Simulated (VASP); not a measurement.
A run of VASP 6.6.1 is set up as follows.

Contents of INCAR:

```
PREC     = Accurate       # precision mode
ENCUT    = 500            # plane-wave cutoff, eV
EDIFF    = 1E-6           # SCF threshold, eV
ISMEAR   = 0              # smearing method
SIGMA    = 0.01           # smearing width, eV
LREAL    = False          # projectors in reciprocal space
LASPH    = True           # aspherical terms in the spheres
NELM     = 120            # most SCF steps
ALGO     = Normal         # electronic algorithm
ISIF     = 2              # what is computed and relaxed
LWAVE    = False          # write WAVECAR
LCHARG   = False          # write CHGCAR
GGA      = PE             # functional
NBANDS   = 16             # bands
GGA_COMPAT= False
```

Contents of KPOINTS:

```
Automatic mesh
0
Gamma
  6 6 6
```

Contents of POSCAR:

```
GaP
1.0
    0.0000000000      2.7254101930      2.7254101930
    2.7254101930      0.0000000000      2.7254101930
    2.7254101930      2.7254101930      0.0000000000
Ga P
1 1
Direct
    0.0000000000      0.0000000000      0.0000000000
    0.2500000000      0.2500000000      0.2500000000
```

Potentials or basis: VASP PAW PBE potentials, release 64 (Ga_d, P).

The run is started by

```bash
$ cat potpaw_PBE.64/Ga_d/POTCAR potpaw_PBE.64/P/POTCAR > POTCAR
$ mpirun -np 1 vasp_std > vasp.out
```

(1) Estimate the band gap on the k mesh.

(2) Estimate the pressure.

## Answers

(1) 1.65 eV, indirect (least direct gap 1.82 eV).

(2) 2.4 GPa.

**Experimental background.**

“Stacking defects in GaP nanowires: Electronic structure and optical properties”, 2018, arxiv:1810.01194 quotes, for a bulk crystal of GaP at 10 K: band gap 2.34 eV (indirect).

Against the measured gap of GaP, 2.34 eV (indirect; 10 K; quoted in “Stacking defects in GaP nanowires: Electronic structure and optical properties”, 2018, arxiv:1810.01194), the calculated 1.65 eV is off by -0.69 eV. Spin-orbit coupling on Ga is left out. The value is that of PBE on a finite k mesh, which can miss the band edges, without temperature or zero-point motion. Semilocal functionals fall short of measured gaps as a rule.

Timing: the PBE single point behind this (2 atoms in its input) took 24 s on one MPI rank of Intel Xeon 8259CL. The host was shared with other jobs.
